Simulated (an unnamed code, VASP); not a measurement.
One calculation of B2Ru3, two programs

```
B Ru
1.0
     3.01722    0.00000    0.00000
    -1.50861    2.61299    0.00000
     0.00000    0.00000    7.07959
B Ru
2 3
Direct
  0.33333 0.66667 0.00000
  0.66667 0.33333 0.00000
  0.00000 0.00000 0.19535
  0.00000 0.00000 0.80465
  0.33333 0.66667 0.50000
```

Alike in both runs: functional PBE; k mesh 6 × 6 × 2; occupations gaussian, width 0.2 eV; no spin polarisation.

The unnamed code relaxed the structure, and its values are those at the end. VASP's run is a single point on that final structure, the one shown.

|  | VASP | unnamed code |
| --- | --- | --- |
| version | VASP 6.6.1 | unnamed code |
| potentials or method | VASP PAW PBE potentials, release 64 (B, Ru_pv) | scalar-relativistic, plane waves, PAW |
| plane-wave cutoff (eV) | 500 | 420 |
| valence electrons in the cell | 48 | 54 |

|  | VASP | unnamed code | unnamed code less VASP |
| --- | --- | --- | --- |
| gap on the k mesh at the Fermi level (eV) | none | none | - |
| pressure (GPa) | 0.2 | 0.1 | -0.16 |
| rms of the force components (eV/Å) | 0.032 | 0.017 | -0.0152 |

A gap of «none» marks a metal or a gap that the smearing closes. With one functional, cell and mesh, what is left measures potentials, basis and numerics. VASP's potentials hold 48 valence electrons a cell and the unnamed code's 54, so a difference there can come from the potentials and not from the codes.

The k mesh is coarse, so the values compare programs but aren't converged.

Cost of the runs:

|  | unnamed code | VASP |
| --- | --- | --- |
| wall time | 21 s | not given |
| run on | 1 thread | 1 core |
| processor | Intel Xeon Platinum 8259CL (Skylake/Cascade Lake) | Intel Xeon 8259CL |
| launch command | `dft run input.yaml --threads 1 --pin off --max-ram 2560MiB --backend cpu --events-out ev --progress --plain --runs-dir out` | `mpirun -np 1 vasp_std > vasp.out` |

Each run was timed once on a shared host, so it is rough. The unnamed code's time covers its whole relaxation, of 9 steps. The unnamed code was a development build.
